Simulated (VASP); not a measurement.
**TePtS: single point with PBE+D3(BJ)**

TePtS, a slab with vacuum:

```
CELL_PARAMETERS angstrom
3.83946 0.00000 0.00000
-1.91973 3.25988 0.00000
0.00000 0.00000 32.00000
ATOMIC_POSITIONS crystal
Pt 0.00045 0.00089 0.50259
S 0.33518 0.67036 0.53962
Te 0.66437 0.32875 0.45779
```

This cell differs from its parent crystal: strain along x +0.020, then relaxed in part.

* Program: VASP 6.6.1
* Task: single point
* Functional: PBE
* Dispersion: D3(BJ)
* Potentials or basis: VASP PAW PBE potentials, release 64 (Pt, S, Te)
* Cutoff: 400 eV
* k mesh: 9 × 9 × 1
* Occupations: gaussian, width 0.02 eV
* Spin: no spin polarisation

The largest force is 0.029 eV/Å and the band gap on the k mesh is 0.88 eV (least direct gap 1.21 eV). The dispersion energy per atom is -0.305 eV.

Forces on the atoms (eV/Å):
```
Pt   0.000  0.004  0.003
S    0.000 -0.006 -0.029
Te   0.000  0.002  0.026
```

Levels at points of the mesh, in eV from the valence-band top:
| k point | band 8 | band 9 | band 10 | band 11 | band 12 | band 13 | band 14 | band 15 |
| --- | --- | --- | --- | --- | --- | --- | --- | --- |
| (0.00, 0.00, 0.00) | -1.69 | -0.49 | -0.18 | -0.04 | 2.82 | 2.83 | 3.88 | 4.82 |

Wall time 4.5 min on 1 thread of Intel Xeon 8481C (shared host), peak memory 0.52 GiB.

Caveat: the cell differs from its parent crystal (strain along x +0.020, then relaxed in part); spin-orbit coupling is left out, which moves the levels of the heavy elements.
